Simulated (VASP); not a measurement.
A run of VASP 6.6.1 is set up as follows.

Contents of INCAR:

```
SYSTEM = H4SO
PREC = Accurate ; ENCUT = 520
EDIFF = 1E-6 ; ISMEAR = -1
SIGMA = 0.02 ; LREAL = .False.
LASPH = .True. ; NELM = 120
ALGO = Normal ; ISIF = 2
LWAVE = .False. ; LCHARG = .False.
GGA = PE ; NBANDS = 39
GGA_COMPAT = .False.
```

The input KPOINTS:

```
Automatic mesh
0
Gamma
  1 1 1
  0 0 0
```

File POSCAR:

```
H4SO
1.0
    6.4633040000      0.0000000000      0.0000000000
    0.0000000000      6.4633040000      0.0000000000
    0.0000000000      0.0000000000      6.4633040000
O H S
3 12 3
Direct
    0.8050681200      0.2893566510      0.3162623946
    0.8607671866      0.8036911153      0.1888507797
    0.1673602232      0.5285531982      0.1824453871
    0.9251150805      0.3867217138      0.3256538761
    0.7366046839      0.3125336515      0.4401928178
    0.8851510002      0.9333616367      0.2479227343
    0.6993946130      0.8155426389      0.1733014570
    0.2500733371      0.4546900471      0.0758899783
    0.0488295151      0.5959181248      0.1200160166
    0.0180557808      0.2188509159      0.9143620662
    0.1020685396      0.2834773051      0.6459389811
    0.7426078055      0.6464959717      0.7481777122
    0.4583259584      0.5496569556      0.6417924950
    0.4067114900      0.1476179985      0.3936376813
    0.2108828550     -0.0521714591      0.4329828831
    0.1914964854      0.1610321903      0.7927679094
    0.5995076203      0.4888211973      0.7788895587
    0.4103009854     -0.0552658516      0.3828846670
```

Potentials or basis: VASP PAW PBE potentials, release 64 (O, H, S).

Run with:

```sh
$ cat potpaw_PBE.64/O/POTCAR potpaw_PBE.64/H/POTCAR potpaw_PBE.64/S/POTCAR > POTCAR
$ mpirun -np 1 vasp_gam > vasp.out
```

(1) What does it give for the pressure?

(2) What does it give for the largest force?

Results:

(1) 0.4 GPa.

(2) 4.066 eV/Å.

Caveat: the k points lie up to 0.97 Å⁻¹ apart, too coarse for converged energies, forces and pressures.

The PBE single point behind this (18 atoms in its input) needed 30 s of wall time on one MPI rank of Intel Xeon 8481C. The host was shared with other jobs, which can slow a run.
